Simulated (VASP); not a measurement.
# LiY (Pm-3m) in VASP: notebook

The runs below take LiY through single point, relaxation of cell and atoms, with PBE.

Everything below comes from runs of VASP 6.6.1. Logs are shortened: lines on timing, memory, paths and dates and some standing lists are left out, and cuts for length are marked.

## Step 1: The cell of the first run

The structure is cubic, space group Pm-3m (No. 221). Conventional cell: a = 3.416 Å, b = 3.416 Å, c = 3.416 Å, α = 90.00°, β = 90.00°, γ = 90.00°. Within 3.9 Å of Li (site symmetry m-3m) lie 8 Y at 2.96 Å and 6 Li at 3.42 Å. Within 3.9 Å of Y (site symmetry m-3m) lie 8 Li at 2.96 Å and 6 Y at 3.42 Å.

## Step 2: Single point, PBE

The input, INCAR:

```
SYSTEM = LiY
ALGO = Normal
EDIFF = 1E-7
ENCUT = 520
GGA = PE
ISIF = 2
ISMEAR = 0
LASPH = .True.
LCHARG = .False.
LREAL = .False.
LWAVE = .False.
NBANDS = 14
NELM = 100
PREC = Accurate
SIGMA = 0.1
```

The input, KPOINTS:

```
k-points
0
Gamma
  6 6 6
  0 0 0
```

The input, POSCAR:

```
LiY
1.0
    3.4163717584      0.0000000000      0.0000000000
    0.0000000000      3.4163717584      0.0000000000
    0.0000000000      0.0000000000      3.4163717584
Li Y
1 1
Direct
    0.0000000000      0.0000000000      0.0000000000
    0.5000000000      0.5000000000      0.5000000000
```

Potentials or basis: VASP PAW PBE potentials, release 64 (Li_sv, Y_sv).

Command:

```console
$ cat potpaw_PBE.64/Li_sv/POTCAR potpaw_PBE.64/Y_sv/POTCAR > POTCAR
$ mpirun -np 1 vasp_std > vasp.out
```

OUTCAR:

```text
SYSTEM = LiY
   EDIFF = 1E-7
   ENCUT = 520
   GGA = PE
   ISIF = 2
   ISMEAR = 0
   LASPH = .True.
   LREAL = .False.
   NELM = 100
   PREC = Accurate

 ion  position               nearest neighbor table
   1  0.000  0.000  0.000-   2 2.96   2 2.96   2 2.96   2 2.96   2 2.96   2 2.96   2 2.96   2 2.96

   2  0.500  0.500  0.500-   1 2.96   1 2.96   1 2.96   1 2.96   1 2.96   1 2.96   1 2.96   1 2.96

  LATTYP: Found a simple cubic cell.
 ALAT       =     3.4163717584

  Lattice vectors:

 A1 = (   3.4163717584,   0.0000000000,   0.0000000000)
 A2 = (   0.0000000000,   3.4163717584,   0.0000000000)
 A3 = (   0.0000000000,   0.0000000000,   3.4163717584)

Analysis of symmetry for initial positions (statically):
=====================================================================
 Subroutine PRICEL returns:
 Original cell was already a primitive cell.

 Routine SETGRP: Setting up the symmetry group for a
 simple cubic supercell.

 Subroutine GETGRP returns: Found 48 space group operations
 (whereof 48 operations were pure point group operations)
 out of a pool of 48 trial point group operations.

The static configuration has the point symmetry O_h .

Analysis of symmetry for dynamics (positions and initial velocities):
=====================================================================
 Subroutine PRICEL returns:
 Original cell was already a primitive cell.

 Routine SETGRP: Setting up the symmetry group for a
 simple cubic supercell.

 Subroutine GETGRP returns: Found 48 space group operations
 (whereof 48 operations were pure point group operations)
 out of a pool of 48 trial point group operations.

The dynamic configuration has the point symmetry O_h .

 Subroutine INISYM returns: Found 48 space group operations
 (whereof 48 operations are pure point group operations),
 and found     1 'primitive' translations

----------------------------------------------------------------------------------------

                                     Primitive cell

  volume of cell :      39.8745

  direct lattice vectors                    reciprocal lattice vectors
     3.416371758  0.000000000  0.000000000     0.292708192  0.000000000  0.000000000
     0.000000000  3.416371758  0.000000000     0.000000000  0.292708192  0.000000000
     0.000000000  0.000000000  3.416371758     0.000000000  0.000000000  0.292708192

  length of vectors
     3.416371758  3.416371758  3.416371758     0.292708192  0.292708192  0.292708192

  position of ions in fractional coordinates (direct lattice)
     0.000000000  0.000000000  0.000000000
     0.500000000  0.500000000  0.500000000

  ion indices of the primitive-cell ions
   primitive index   ion index
                 1           1
                 2           2

----------------------------------------------------------------------------------------

 KPOINTS: k-points

Automatic generation of k-mesh.
 Grid dimensions read from file:
 generate k-points for:    6    6    6

 Generating k-lattice:

  Cartesian coordinates                     Fractional coordinates (reciprocal lattice)
     0.048784699  0.000000000  0.000000000     0.166666667  0.000000000  0.000000000
     0.000000000  0.048784699  0.000000000     0.000000000  0.166666667  0.000000000
     0.000000000  0.000000000  0.048784699     0.000000000  0.000000000  0.166666667

  Length of vectors
     0.048784699  0.048784699  0.048784699

  Shift w.r.t. Gamma in fractional coordinates (k-lattice)
     0.000000000  0.000000000  0.000000000

 Subroutine IBZKPT returns following result:
 ===========================================

 Found     20 irreducible k-points:

 Following reciprocal coordinates:
            Coordinates               Weight
  0.000000  0.000000  0.000000      1.000000
  0.166667  0.000000  0.000000      6.000000
  0.333333  0.000000  0.000000      6.000000
  0.500000  0.000000  0.000000      3.000000
  0.166667  0.166667  0.000000     12.000000
  0.333333  0.166667  0.000000     24.000000
[... 12 lines left out ...]
  0.500000  0.500000  0.333333      6.000000
[... 44 lines left out ...]
 cond. band min:       3.3877175669   @ k =   0.1667   0.1667   0.0000
 fundamental gap:      0.0647818750
 Fermi energy:         3.3574191925

 k-point     1 :       0.0000    0.0000    0.0000
  band No.  band energies     occupation
      1     -41.7978      2.00000
      2     -39.0469      2.00000
      3     -18.8471      2.00000
      4     -18.8471      2.00000
      5     -18.8471      2.00000
      6      -1.2124      2.00000
      7       3.0830      1.99990
      8       3.0830      1.99990
      9       8.2408      0.00000
     10       8.2408      0.00000
     11       8.2408      0.00000
     12       9.7000      0.00000
     13       9.7000      0.00000
     14       9.7000      0.00000

 k-point     2 :       0.1667    0.0000    0.0000
  band No.  band energies     occupation
      1     -41.7968      2.00000
      2     -39.0376      2.00000
      3     -18.9744      2.00000
      4     -18.8354      2.00000
      5     -18.8354      2.00000
      6      -0.8153      2.00000
      7       3.2474      1.88020
      8       3.2557      1.84975
      9       7.0510      0.00000
     10       7.0510      0.00000
     11       8.3099      0.00000
     12       9.2259      0.00000
     13      11.1241      0.00000
     14      11.1241      0.00000

 k-point     3 :       0.3333    0.0000    0.0000
  band No.  band energies     occupation
      1     -41.7946      2.00000
      2     -39.0190      2.00000
      3     -19.2196      2.00000
      4     -18.8120      2.00000
      5     -18.8120      2.00000
      6       0.0652      2.00000
      7       3.2856      1.69054
      8       3.6517      0.00003
      9       5.8866      0.00000
     10       5.8866      0.00000
     11       8.4544      0.00000
     12       9.2504      0.00000
     13      12.3478      0.00000
     14      13.1290      0.00000
[... 256 lines left out ...]
 k-point    19 :       0.5000    0.5000    0.3333
  band No.  band energies     occupation
      1     -41.7895      2.00000
      2     -38.9410      2.00000
      3     -19.2246      2.00000
      4     -19.2246      2.00000
      5     -19.0983      2.00000
      6       1.9620      2.00000
      7       2.4133      2.00000
      8       2.4133      2.00000
      9       6.6380      0.00000
     10       8.8267      0.00000
     11       8.8267      0.00000
     12       9.9155      0.00000
     13      10.4635      0.00000
     14      11.6739      0.00000

 k-point    20 :       0.5000    0.5000    0.5000
  band No.  band energies     occupation
      1     -41.7889      2.00000
      2     -38.9313      2.00000
      3     -19.2074      2.00000
      4     -19.2074      2.00000
      5     -19.2074      2.00000
      6       2.0074      2.00000
      7       2.0074      2.00000
      8       2.0074      2.00000
      9       9.4463      0.00000
     10       9.4463      0.00000
     11       9.4463      0.00000
     12       9.9558      0.00000
     13       9.9558      0.00000
     14      10.0521      0.00000

------------------------ aborting loop because EDIFF is reached ----------------------------------------

  FORCE on cell =-STRESS in cart. coord.  units (eV):
  Direction    XX          YY          ZZ          XY          YZ          ZX
  --------------------------------------------------------------------------------------
  -------------------------------------------------------------------------------------
  Total        3.0141251      3.0141251      3.0141251      0.0000000      0.0000000      0.0000000
  in kB      121.1090186    121.1090186    121.1090186      0.0000000      0.0000000      0.0000000
  external PRESSURE =     121.1090186 kB  Pullay stress =       0.0000000 kB

 VOLUME and BASIS-vectors are now :
 -----------------------------------------------------------------------------
  energy-cutoff  :      520.00
  volume of cell :       39.87
      direct lattice vectors                 reciprocal lattice vectors
     3.416371758  0.000000000  0.000000000     0.292708192  0.000000000  0.000000000
     0.000000000  3.416371758  0.000000000     0.000000000  0.292708192  0.000000000
     0.000000000  0.000000000  3.416371758     0.000000000  0.000000000  0.292708192

 POSITION                                       TOTAL-FORCE (eV/Angst)
 -----------------------------------------------------------------------------------
      0.00000      0.00000      0.00000         0.000000      0.000000      0.000000
      1.70819      1.70819      1.70819         0.000000      0.000000      0.000000
 -----------------------------------------------------------------------------------
    total drift:                                0.000000      0.000000      0.000000

  FREE ENERGIE OF THE ION-ELECTRON SYSTEM (eV)
  ---------------------------------------------------
  free  energy   TOTEN  =        -7.7039622669 eV

  energy  without entropy=       -7.6899879118  energy(sigma->0) =       -7.69697509
```

Run time: 7.7 s. Hardware: 1 thread of Intel Xeon 6975P-C (Granite Rapids), shared host; peak memory 0.17 GiB.

Results:

| Property | Result |
| --- | --- |
| Free energy | -7.7040 eV |
| Band gap on the k mesh | zero (bands 7 and 8 overlap by 1.58 eV) |

Levels at points of the mesh, in eV from the Fermi level:
```csv
k point,band 3,band 4,band 5,band 6,band 7,band 8,band 9,band 10,band 11,band 12
"(0.00, 0.00, 0.00)",-22.20,-22.20,-22.20,-4.57,-0.27,-0.27,4.88,4.88,4.88,6.34
"(0.50, 0.00, 0.00)",-22.70,-22.16,-22.16,-2.74,-0.32,0.53,2.11,2.11,5.17,6.63
"(0.50, 0.50, 0.00)",-22.63,-22.63,-22.11,-1.52,0.12,1.11,1.11,3.05,3.05,6.44
"(0.50, 0.50, 0.50)",-22.56,-22.56,-22.56,-1.35,-1.35,-1.35,6.09,6.09,6.09,6.60
```

Caveat: the cutoff is under 1.25 times the usual one of these potentials, so pressure, stress and relaxed cells hold a basis-set (Pulay) error.

## Step 3: Single point, PBE

This run uses another cell than the first one, of 25.70 Å³/atom.

The input, INCAR:

```
  ALGO = Normal
  EDIFF = 1E-6
  ENCUT = 520
  GGA = PE
  ISIF = 2
  ISMEAR = 0
  LASPH = T
  LCHARG = T
  LELF = T
  LREAL = F
  LVHAR = T
  LWAVE = F
  NBANDS = 14
  NELM = 80
  PREC = Accurate
  SIGMA = 0.1
```

The input, KPOINTS:

```
k-points
0
Gamma
  6 6 6
```

The input, POSCAR:

```
LiY
1.0
    3.7179228284      0.0000000000      0.0000000000
    0.0000000000      3.7179228284      0.0000000000
    0.0000000000      0.0000000000      3.7179228284
Li Y
1 1
Direct
    0.0000000000      0.0000000000      0.0000000000
    0.5000000000      0.5000000000      0.5000000000
```

Potentials or basis: VASP PAW PBE potentials, release 64 (Li_sv, Y_sv).

Command:

```console
$ cat potpaw_PBE.64/Li_sv/POTCAR potpaw_PBE.64/Y_sv/POTCAR > POTCAR
$ mpirun -np 1 vasp_std > vasp.out
```

It took 7.5 s on 1 thread of Intel Xeon 6975P-C (Granite Rapids), shared host; peak memory 0.17 GiB.

It converged, with:

```yaml
Free_energy: -8.0770 eV
Band_gap_on_the_k_mesh: zero (bands 7 and 8 overlap by 1.09 eV)
```

Levels at points of the mesh, in eV from the Fermi level:
| k point | band 5 | band 6 | band 7 | band 8 | band 9 | band 10 |
| --- | --- | --- | --- | --- | --- | --- |
| (0.00, 0.00, 0.00) | -22.95 | -4.27 | -0.06 | -0.06 | 3.74 | 3.74 |
| (0.50, 0.00, 0.00) | -22.93 | -2.50 | -0.81 | 0.54 | 1.78 | 1.78 |
| (0.50, 0.50, 0.00) | -22.92 | -1.15 | -0.06 | 0.67 | 0.67 | 2.45 |
| (0.50, 0.50, 0.50) | -23.11 | -0.86 | -0.86 | -0.86 | 4.44 | 4.44 |

Caveat: the cutoff is under 1.25 times the usual one of these potentials, so pressure, stress and relaxed cells hold a basis-set (Pulay) error.

## Step 4: Relaxation of cell and atoms, PBE

The input, INCAR:

```
ALGO = Normal
EDIFF = 1E-6
EDIFFG = -0.04
ENCUT = 600
GGA = PE
IBRION = 2
ISIF = 3
ISMEAR = 0
LASPH = T
LCHARG = F
LREAL = F
LWAVE = F
NELM = 60
NSW = 90
PREC = Accurate
SIGMA = 0.1
```

KPOINTS is that of step 3.

The input, POSCAR:

```
LiY
1.0
    3.4163717584      0.0000000000      0.0000000000
    0.0000000000      3.4163717584      0.0000000000
    0.0000000000      0.0000000000      3.4163717584
Li Y
1 1
Direct
    0.0000000000      0.0000000000      0.0000000000
    0.5000000000      0.5000000000      0.5000000000
```

Command:

```console
$ cat potpaw_PBE.64/Li_sv/POTCAR potpaw_PBE.64/Y_sv/POTCAR > POTCAR
$ mpirun -np 1 vasp_std > vasp.out
```

Run time: 21 s. Hardware: 1 thread of Intel Xeon 6975P-C (Granite Rapids), shared host; peak memory 0.18 GiB.

Results (log left out):

```yaml
Free_energy: -8.0729 eV
Relaxed_volume: 25.70 Å³/atom
Relaxed_cell: a = 3.718 Å, b = 3.718 Å, c = 3.718 Å, α = 90.00°, β = 90.00°, γ = 90.00°
Space_group_after_relaxing_to_0.1_Å: Pm-3m (No. 221)
Energy_gained_by_relaxing: 184.1 meV/atom
Ionic_steps: 4
Pressure_after_relaxing: 0.0 GPa
Band_gap_on_the_k_mesh: zero (bands 7 and 8 overlap by 1.09 eV)
```

The path:
```tsv
step	energy change (eV)	largest force (eV/Å)	pressure (GPa)	volume (Å³)
1	0.0000	0.0000	12.08	39.87
2	-0.3579	0.0000	1.54	49.20
3	-0.3677	0.0000	-0.28	51.83
4	-0.3681	0.0000	-0.01	51.41
```

Final structure:
```
Li Y
1.0
     3.71823    0.00000    0.00000
     0.00000    3.71823    0.00000
     0.00000    0.00000    3.71823
Li Y
1 1
Direct
  0.00000 0.00000 0.00000
  0.50000 0.50000 0.50000
```

Levels at points of the mesh, in eV from the Fermi level:
| k point | band 4 | band 5 | band 6 | band 7 | band 8 | band 9 | band 10 | band 11 |
| --- | --- | --- | --- | --- | --- | --- | --- | --- |
| (0.00, 0.00, 0.00) | -22.95 | -22.95 | -4.27 | -0.05 | -0.05 | 3.74 | 3.74 | 3.74 |
| (0.50, 0.00, 0.00) | -22.94 | -22.94 | -2.50 | -0.80 | 0.54 | 1.78 | 1.78 | 3.93 |
| (0.50, 0.50, 0.00) | -23.14 | -22.92 | -1.15 | -0.06 | 0.67 | 0.67 | 2.45 | 2.45 |
| (0.50, 0.50, 0.50) | -23.11 | -23.11 | -0.86 | -0.86 | -0.86 | 4.44 | 4.44 | 4.44 |

Caveat: the cutoff is under 1.25 times the usual one of these potentials, so pressure, stress and relaxed cells hold a basis-set (Pulay) error; the volume moved by over 15 % at a fixed basis, so the end points are rough.

## Step 5: Single point, PBE

This run uses another cell than the first one, of 25.85 Å³/atom.

The input, INCAR:

```
SYSTEM = LiY
ALGO = Normal ; EDIFF = 1E-6
ENCUT = 520 ; GGA = PE
ISIF = 2 ; ISMEAR = 0
LASPH = .True. ; LCHARG = .False.
LREAL = .False. ; LWAVE = .False.
NBANDS = 14 ; NELM = 100
PREC = Accurate ; SIGMA = 0.1
```

The input, KPOINTS:

```
k-points
0
Gamma
  16 16 16
  0 0 0
```

The input, POSCAR:

```
LiY
1.0
    3.7254177733      0.0000000000      0.0000000000
    0.0000000000      3.7254177733      0.0000000000
    0.0000000000      0.0000000000      3.7254177733
Li Y
1 1
Direct
    0.0000000000      0.0000000000      0.0000000000
    0.5000000000      0.5000000000      0.5000000000
```

Command:

```console
$ cat potpaw_PBE.64/Li_sv/POTCAR potpaw_PBE.64/Y_sv/POTCAR > POTCAR
$ mpirun -np 1 vasp_std > vasp.out
```

It took 42 s on 1 thread of Intel Xeon 6975P-C (Granite Rapids), shared host; peak memory 0.27 GiB.

The run converged. Its results:

```
Free energy            : -8.0816 eV
Band gap on the k mesh : zero (bands 7 and 8 overlap by 1.15 eV)
```

Levels at points of the mesh, in eV from the Fermi level:
```
           k point  band 5  band 6  band 7  band 8  band 9  band 10
(0.00, 0.00, 0.00)  -22.99   -4.28   -0.07   -0.07    3.69     3.69
(0.50, 0.00, 0.00)  -22.98   -2.51   -0.83    0.51    1.75     1.75
(0.50, 0.50, 0.00)  -22.96   -1.16   -0.08    0.64    0.64     2.41
(0.50, 0.50, 0.50)  -23.15   -0.87   -0.87   -0.87    4.39     4.39
```

Caveat: the cutoff is under 1.25 times the usual one of these potentials, so pressure, stress and relaxed cells hold a basis-set (Pulay) error.

## Step 6: Relaxation of cell and atoms, PBE

This run uses another cell than the first one, of 25.70 Å³/atom.

The input, INCAR:

```
PREC = Accurate
ENCUT = 600
EDIFF = 1E-7
ISMEAR = 0
SIGMA = 0.1
LREAL = F
LASPH = T
NELM = 100
ALGO = Fast
ISIF = 3
LWAVE = F
LCHARG = F
GGA = PE
IBRION = 2
NSW = 100
EDIFFG = -0.01
```

The input, KPOINTS:

```
regular mesh
0
Gamma
  16 16 16
```

The input, POSCAR:

```
LiY
1.0
    3.7179228284      0.0000000000      0.0000000000
    0.0000000000      3.7179228284      0.0000000000
    0.0000000000      0.0000000000      3.7179228284
Li Y
1 1
Direct
    0.0000000000      0.0000000000      0.0000000000
    0.5000000000      0.5000000000      0.5000000000
```

Potentials or basis: VASP PAW PBE potentials, release 64 (Li_sv, Y_sv).

Command:

```console
$ cat potpaw_PBE.64/Li_sv/POTCAR potpaw_PBE.64/Y_sv/POTCAR > POTCAR
$ mpirun -np 1 vasp_std > vasp.out
```

Run time: 6.4 min. Hardware: 1 thread of Intel Xeon 6975P-C (Granite Rapids), shared host; peak memory 0.32 GiB.

It converged, with:

- Free energy: -8.0816 eV
- Relaxed volume: 25.74 Å³/atom
- Relaxed cell: a = 3.720 Å, b = 3.720 Å, c = 3.720 Å, α = 90.00°, β = 90.00°, γ = 90.00°
- Space group after relaxing (to 0.1 Å): Pm-3m (No. 221)
- Energy gained by relaxing: 0.0 meV/atom
- Ionic steps: 2
- Pressure after relaxing: 0.0 GPa
- Band gap on the k mesh: zero (bands 7 and 8 overlap by 1.15 eV)

Final structure:
```
Li Y
1.0
     3.72000    0.00000    0.00000
     0.00000    3.72000    0.00000
     0.00000    0.00000    3.72000
Li Y
1 1
Direct
  0.00000 0.00000 0.00000
  0.50000 0.50000 0.50000
```

Levels at points of the mesh, in eV from the Fermi level:
```
           k point  band 4  band 5  band 6  band 7  band 8  band 9  band 10  band 11
(0.00, 0.00, 0.00)  -22.98  -22.98   -4.29   -0.07   -0.07    3.71     3.71     3.71
(0.50, 0.00, 0.00)  -22.96  -22.96   -2.51   -0.82    0.52    1.76     1.76     3.91
(0.50, 0.50, 0.00)  -23.16  -22.94   -1.16   -0.08    0.65    0.65     2.42     2.42
(0.50, 0.50, 0.50)  -23.14  -23.14   -0.87   -0.87   -0.87    4.41     4.41     4.41
```

Caveat: the cutoff is under 1.25 times the usual one of these potentials, so pressure, stress and relaxed cells hold a basis-set (Pulay) error.

## Step 7: Summary

| task | cell | k mesh | cutoff (eV) | gap on the mesh (eV) | pressure (GPa) | relaxed volume (Å³/atom) |
| --- | --- | --- | --- | --- | --- | --- |
| single point | a = 3.416 Å, 2 atoms | 6 × 6 × 6 | 520 | none | - | - |
| single point | a = 3.718 Å, 2 atoms | 6 × 6 × 6 | 520 | none | - | - |
| relaxation of cell and atoms | relaxed from a = 3.416 Å, 2 atoms | 6 × 6 × 6 | 600 | none | 0.0 | 25.70 |
| single point | a = 3.725 Å, 2 atoms | 16 × 16 × 16 | 520 | none | - | - |
| relaxation of cell and atoms | relaxed from a = 3.718 Å, 2 atoms | 16 × 16 × 16 | 600 | none | 0.0 | 25.74 |

Alike in all rows: level PBE; potentials or basis VASP PAW PBE potentials, release 64 (Li_sv, Y_sv); no spin polarisation; smearing gaussian 0.1 eV.

Caveats: the cutoff is under 1.25 times the usual one of these potentials, so pressure, stress and relaxed cells hold a basis-set (Pulay) error; the volume moved by over 15 % at a fixed basis, so the end points are rough (at least some runs).

Total energies depend on the potentials used, so only differences within one code and one set of settings carry meaning.

The gap in the log of VASP goes by the Fermi energy; the results here count the filled bands.